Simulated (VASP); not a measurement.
# C (Fd-3m) in VASP: notebook, part 2 of 2

VASP 6.6.1. Earlier steps stand in the parts before.

## Step 3: Relaxation of cell and atoms, PBE

This run uses another cell than the first one, of 11.12 Å³/atom, 1.843 times its volume.

Input file INCAR:

```
SYSTEM = C
PREC     = Accurate       ! precision mode
ENCUT    = 600            ! plane-wave cutoff, eV
EDIFF    = 1E-6           ! SCF threshold, eV
ISMEAR   = -1             ! smearing method
SIGMA    = 0.05           ! smearing width, eV
LREAL    = .FALSE.        ! projectors in reciprocal space
LASPH    = .TRUE.         ! aspherical terms in the spheres
NELM     = 100            ! most SCF steps
ALGO     = Normal         ! electronic algorithm
ISIF     = 3              ! what is computed and relaxed
LWAVE    = .FALSE.        ! write WAVECAR
LCHARG   = .FALSE.        ! write CHGCAR
GGA      = PE             ! functional
IBRION   = 2              ! ionic algorithm
NSW      = 100            ! ionic steps
EDIFFG   = -0.005         ! ionic threshold
```

Input file KPOINTS:

```
Automatic mesh
0
G
  13 13 13
  0 0 0
```

Input file POSCAR:

```
C
1.0
    0.0000000000      2.2322827293      2.2322827293
    2.2322827293      0.0000000000      2.2322827293
    2.2322827293      2.2322827293      0.0000000000
C
2
Direct
    0.0000000000      0.0000000000      0.0000000000
    0.2500000000      0.2500000000      0.2500000000
```

Potentials or basis: VASP PAW PBE potentials, release 64 (C).

The run is started by

```bash
cat potpaw_PBE.64/C/POTCAR > POTCAR
mpirun -np 1 vasp_std > vasp.out
```

OUTCAR:

```text
SYSTEM = C
   PREC = Accurate
   ENCUT = 600
   EDIFF = 1E-6
   ISMEAR = -1
   LREAL = .FALSE.
   LASPH = .TRUE.
   NELM = 100
   ISIF = 3
   GGA = PE
   IBRION = 2
   NSW = 100
   EDIFFG = -0.005

 ion  position               nearest neighbor table
   1  0.000  0.000  0.000-   2 1.93   2 1.93   2 1.93   2 1.93
   2  0.250  0.250  0.250-   1 1.93   1 1.93   1 1.93   1 1.93

  LATTYP: Found a face centered cubic cell.
 ALAT       =     4.4645654586

  Lattice vectors:

 A1 = (   0.0000000000,   2.2322827293,   2.2322827293)
 A2 = (   2.2322827293,   0.0000000000,   2.2322827293)
 A3 = (   2.2322827293,   2.2322827293,   0.0000000000)

Analysis of symmetry for initial positions (statically):
=====================================================================
 Subroutine PRICEL returns:
 Original cell was already a primitive cell.

 Routine SETGRP: Setting up the symmetry group for a
 face centered cubic supercell.

 Subroutine GETGRP returns: Found 48 space group operations
 (whereof 24 operations were pure point group operations)
 out of a pool of 48 trial point group operations.

The static configuration has the point symmetry T_d .
 The point group associated with its full space group is O_h .

Analysis of symmetry for dynamics (positions and initial velocities):
=====================================================================
 Subroutine PRICEL returns:
[... 146 lines left out ...]
 NGX is ok and might be reduce to    28
   NGX = 13   NGY = 13   NGZ = 13

--------------------------------------- Ionic step        1  -------------------------------------------

 number of electron       8.0000000 magnetization

 Free energy of the ion-electron system (eV)
  ---------------------------------------------------
  ext. energy  EPLUGINS =         0.00000000
  ---------------------------------------------------
  free energy    TOTEN  =       -13.70488890 eV

  energy without entropy =      -13.70488890  energy(sigma->0) =      -13.70488890

 E-fermi :   2.9533     XC(G=0): -10.1000

 val. band max:        2.1856817135   @ k =   0.0000   0.0000   0.0000
 cond. band min:       3.6377439873   @ k =   0.0000   0.0000   0.0000
 fundamental gap:      1.4520622738
 Fermi energy:         2.9532634210

 k-point     1 :       0.0000    0.0000    0.0000
  band No.  band energies     occupation
      1     -12.2217      2.00000
      2       2.1857      2.00000
      3       2.1857      2.00000
      4       2.1857      2.00000
      5       3.6377      0.00000
      6       5.9793      0.00000
      7       5.9793      0.00000
      8       5.9793      0.00000
[... 432 lines left out ...]
--------------------------------------- Ionic step        6  -------------------------------------------

 number of electron       8.0000000 magnetization

 Free energy of the ion-electron system (eV)
  ---------------------------------------------------
  ext. energy  EPLUGINS =         0.00000000
  ---------------------------------------------------
  free energy    TOTEN  =       -18.21068850 eV

  energy without entropy =      -18.21068850  energy(sigma->0) =      -18.21068850

 E-fermi :  10.5911     XC(G=0): -13.2266

 val. band max:        9.6554283529   @ k =   0.0000   0.0000   0.0000
 cond. band min:      13.7894999846   @ k =   0.3846   0.3846   0.0000
 fundamental gap:      4.1340716316
 Fermi energy:        10.5911492563

 k-point     1 :       0.0000    0.0000    0.0000
  band No.  band energies     occupation
      1     -11.7541      2.00000
      2       9.6554      2.00000
      3       9.6554      2.00000
      4       9.6554      2.00000
      5      15.2336      0.00000
      6      15.2336      0.00000
      7      15.2336      0.00000
      8      22.8793      0.00000
[... 282 lines left out ...]
  FREE ENERGIE OF THE ION-ELECTRON SYSTEM (eV)
  ---------------------------------------------------
  free  energy   TOTEN  =       -18.2106884978 eV

  energy  without entropy=      -18.2106884978  energy(sigma->0) =      -18.21068850

 reached required accuracy - stopping structural energy minimisation
```

OSZICAR:

```text
N       E                     dE             d eps       ncg     rms          rms(c)
DAV:   1     0.669043052814E+01    0.66904E+01   -0.44853E+03  1344   0.101E+03
DAV:   2    -0.133637096606E+02   -0.20054E+02   -0.19352E+02  2392   0.105E+02
DAV:   3    -0.136950241478E+02   -0.33131E+00   -0.33131E+00  1440   0.170E+01
[... 39 lines left out ...]
       N       E                     dE             d eps       ncg     rms          rms(c)
DAV:   1    -0.182116824481E+02   -0.43498E-02   -0.68191E-02  1640   0.275E+00    0.236E-01
DAV:   2    -0.182109746919E+02    0.70776E-03   -0.57217E-04  1480   0.240E-01    0.123E-01
DAV:   3    -0.182106892085E+02    0.28548E-03   -0.58423E-04  1480   0.192E-01    0.192E-02
DAV:   4    -0.182106884978E+02    0.71069E-06   -0.11722E-06  1328   0.161E-02
   6 F= -.18210688E+02 E0= -.18210688E+02  d E =-.244856E-02
```

CONTCAR:

```text
C
   1.00000000000000
     0.0000000000000000    1.7861925069655782    1.7861925069655782
     1.7861925069655782    0.0000000000000000    1.7861925069655782
     1.7861925069655782    1.7861925069655782    0.0000000000000000
  C
     2
Direct
     0.0000000000000000    0.0000000000000000    0.0000000000000000
     0.2500000000000000    0.2500000000000000    0.2500000000000000

  0.00000000E+00  0.00000000E+00  0.00000000E+00
  0.00000000E+00  0.00000000E+00  0.00000000E+00
```

Wall time 39 s (1 thread of Intel Xeon 6975P-C, shared host); peak memory 0.16 GiB.

What came out:

```
Free energy                            : -18.2107 eV
Relaxed volume                         : 5.70 Å³/atom
Relaxed cell                           : a = 2.526 Å, b = 2.526 Å, c = 2.526 Å, α = 60.00°, β = 60.00°, γ = 60.00°
Space group after relaxing (to 0.05 Å) : Fd-3m (No. 227)
Energy gained by relaxing              : 2252.9 meV/atom
Ionic steps                            : 6
Pressure after relaxing                : 0.0 GPa
Band gap on the k mesh                 : 4.13 eV, indirect (least direct gap 5.58 eV)
```

The path:
| step | energy change (eV) | largest force (eV/Å) | pressure (GPa) | volume (Å³) |
| --- | --- | --- | --- | --- |
| 1 | 0.0000 | 0.0000 | -73.16 | 22.25 |
| 2 | -3.9886 | 0.0000 | 103.97 | 9.57 |
| 3 | -4.5057 | 0.0000 | -1.02 | 11.42 |
| 4 | -4.5034 | 0.0000 | 5.60 | 11.26 |
| 5 | -4.5024 | 0.0000 | -6.25 | 11.57 |
| 6 | -4.5058 | 0.0000 | 0.01 | 11.40 |

Final structure:
```xyz
2
Lattice="0.0000 1.7862 1.7862 1.7862 0.0000 1.7862 1.7862 1.7862 0.0000" Properties=species:S:1:pos:R:3 pbc="T T T"
C     0.0000    0.0000    0.0000
C     0.8931    0.8931    0.8931
```

Caveat: the volume moved by over 15 % at a fixed basis, so the end points are rough. As with any semilocal functional, this PBE gap is likely too small.

## Step 4: Single point, PBE

This run uses another cell than the first one, of 5.69 Å³/atom, 0.943 times its volume.

Input file INCAR:

```
PREC = Accurate
ENCUT = 600
EDIFF = 1E-6
ISMEAR = -1
SIGMA = 0.05
LREAL = False
LASPH = True
NELM = 120
ALGO = Normal
ISIF = 2
LWAVE = False
LCHARG = False
GGA = PE
NBANDS = 11
GGA_COMPAT = False
```

Input file KPOINTS:

```
Automatic mesh
0
Gamma
  13 13 13
```

Input file POSCAR:

```
C
1.0
    0.0000000000      1.7857835700      1.7857835700
    1.7857835700      0.0000000000      1.7857835700
    1.7857835700      1.7857835700      0.0000000000
C
2
Direct
    0.0000000000      0.0000000000      0.0000000000
    0.2500000000      0.2500000000      0.2500000000
```

The run is started by

```bash
cat potpaw_PBE.64/C/POTCAR > POTCAR
mpirun -np 1 vasp_std > vasp.out
```

It took 13 s on 1 thread of AMD EPYC 7R43 (Zen 3), shared host; peak memory 0.08 GiB.

The run converged. Its results:

- Free energy: -18.1905 eV
- Pressure: 0.0 GPa
- Band gap on the k mesh: 4.13 eV, indirect (least direct gap 5.58 eV)

Levels at points of the mesh, in eV from the valence-band top:
| k point | band 1 | band 2 | band 3 | band 4 | band 5 | band 6 | band 7 | band 8 | band 9 |
| --- | --- | --- | --- | --- | --- | --- | --- | --- | --- |
| (0.00, 0.00, 0.00) | -21.42 | 0.00 | 0.00 | 0.00 | 5.58 | 5.58 | 5.58 | 13.24 | 19.24 |

## Step 5: Overview

| task | cell | cutoff (eV) | gap on the mesh (eV) | pressure (GPa) |
| --- | --- | --- | --- | --- |
| single point | a = 2.575 Å, angles 60.0°, 2 atoms | 520 | 4.01 | -22.2 |
| relaxation of cell and atoms | relaxed from a = 3.157 Å, angles 60.0°, 2 atoms | 600 | 4.13 | 0.0 |
| single point | a = 2.525 Å, angles 60.0°, 2 atoms | 600 | 4.13 | 0.0 |

Alike in all rows: level PBE; potentials or basis VASP PAW PBE potentials, release 64 (C); no spin polarisation; k mesh 13 × 13 × 13; smearing fermi-dirac 0.05 eV.

Caveats: the volume moved by over 15 % at a fixed basis, so the end points are rough (some runs).

Total energies depend on the potentials used, so only differences within one code and one set of settings carry meaning.
